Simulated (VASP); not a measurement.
Input of a VASP 6.6.1 run:

The input INCAR:

```
SYSTEM = As
PREC = Accurate
ENCUT = 500
EDIFF = 1E-6
ISMEAR = -1
SIGMA = 0.1
LREAL = .FALSE.
LASPH = .TRUE.
NELM = 120
ALGO = Normal
ISIF = 2
LWAVE = .FALSE.
LCHARG = .FALSE.
GGA = RE
NBANDS = 12
GGA_COMPAT = .FALSE.
```

Contents of KPOINTS:

```
regular mesh
0
G
  5 5 5
  0 0 0
```

File POSCAR:

```
As
1.0
    1.8175123080      1.0493412203      7.0626426768
   -1.8175123080      1.0493412203      7.0626426768
    0.0000000000     -2.0986824405      7.0626426768
As
2
Direct
    0.8005360234      0.8005360234      0.8005360234
    0.1994639766      0.1994639766      0.1994639766
```

Potentials or basis: VASP PAW PBE potentials, release 64 (As).

Launch:

```console
$ cat potpaw_PBE.64/As/POTCAR > POTCAR
$ mpirun -np 1 vasp_std > vasp.out
```

Task: Estimate the pressure.

Result: 0.4 GPa.

Task: Predict the largest force.

Result: 0.039 eV/Å.

Task: Estimate the band gap on the k mesh.

Result: 1.81 eV (least direct gap 1.85 eV).

Forces in eV/Å, atoms in the order of the input:
```
As   0.000  0.000 -0.039
As   0.000  0.000  0.039
```

Caveat: the PAW data sets were made with another functional, which shifts forces and pressure a little. A k mesh can miss the band edges.

The revPBE single point behind this (2 atoms in its input) took 60 s on one MPI rank of Intel Xeon 8481C. The host was shared with other jobs.
